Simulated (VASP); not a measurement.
# Ga2AsP: single point with PBE

Ga2AsP:

```
Ga P As
1.0
     4.06297    0.00000    0.00000
     0.00000    5.74591    0.00000
     0.00000    0.00000    7.87281
Ga P As
4 2 2
Direct
  0.00000 0.00000 0.00000
  0.50000 0.50000 0.24302
  0.00000 0.00000 0.49249
  0.50000 0.50000 0.75053
  0.50000 0.25000 0.00000
  0.00000 0.75000 0.24302
  0.50000 0.25000 0.49249
  0.00000 0.75000 0.75053
```

```json
{
  "Program": "VASP 6.6.1",
  "Task": "single point",
  "Functional": "PBE",
  "Potentials or basis": "VASP PAW PBE potentials, release 64 (Ga_d, P, As)",
  "Cutoff": "400 eV",
  "k mesh": "6 × 6 × 4",
  "Occupations": "gaussian, width 0.03 eV",
  "Spin": "no spin polarisation"
}
```

- Pressure: -2.0 GPa
- Largest force: 0.696 eV/Å
- Band gap on the k mesh: 0.52 eV

Forces on the atoms (eV/Å):
```
Ga   0.000  0.598  0.355
Ga   0.000  0.598 -0.355
Ga   0.000 -0.284 -0.265
Ga   0.000 -0.284  0.265
P    0.000 -0.223 -0.223
P    0.000 -0.223  0.223
As   0.000 -0.091  0.320
As   0.000 -0.091 -0.320
```

Stress tensor (GPa, compression positive):
```
-3.65  0.00  0.00
 0.00 -2.82  0.00
 0.00  0.00  0.47
```

Levels at points of the mesh, in eV from the valence-band top:
| k point | band 33 | band 34 | band 35 | band 36 | band 37 | band 38 | band 39 | band 40 |
| --- | --- | --- | --- | --- | --- | --- | --- | --- |
| (0.00, 0.00, 0.00) | -1.16 | -0.16 | -0.09 | 0.00 | 0.51 | 1.55 | 1.94 | 2.62 |
| (0.50, 0.00, 0.00) | -2.54 | -2.54 | -1.03 | -1.03 | 1.58 | 1.58 | 1.65 | 1.65 |
| (0.00, 0.50, 0.00) | -1.22 | -1.22 | -1.09 | -1.09 | 0.93 | 0.93 | 2.13 | 2.13 |
| (0.50, 0.50, 0.00) | -1.11 | -1.11 | -0.97 | -0.97 | 1.15 | 1.15 | 4.13 | 4.13 |
| (0.00, 0.00, 0.50) | -1.32 | -1.25 | -0.38 | -0.24 | 1.91 | 2.02 | 2.03 | 2.03 |
| (0.50, 0.00, 0.50) | -2.39 | -2.39 | -2.31 | -2.31 | 2.65 | 2.65 | 2.68 | 2.68 |
| (0.00, 0.50, 0.50) | -1.49 | -1.49 | -1.33 | -1.33 | 2.08 | 2.08 | 2.21 | 2.21 |
| (0.50, 0.50, 0.50) | -1.81 | -1.81 | -1.76 | -1.76 | 2.79 | 2.79 | 2.93 | 2.93 |

Wall time 6.4 min on 1 thread of Oxide Virtual Turin-like Processor (shared host), peak memory 0.34 GiB.

Caveat: semilocal functionals underestimate gaps, and a narrow one can read as zero. A k mesh can miss the band edges.
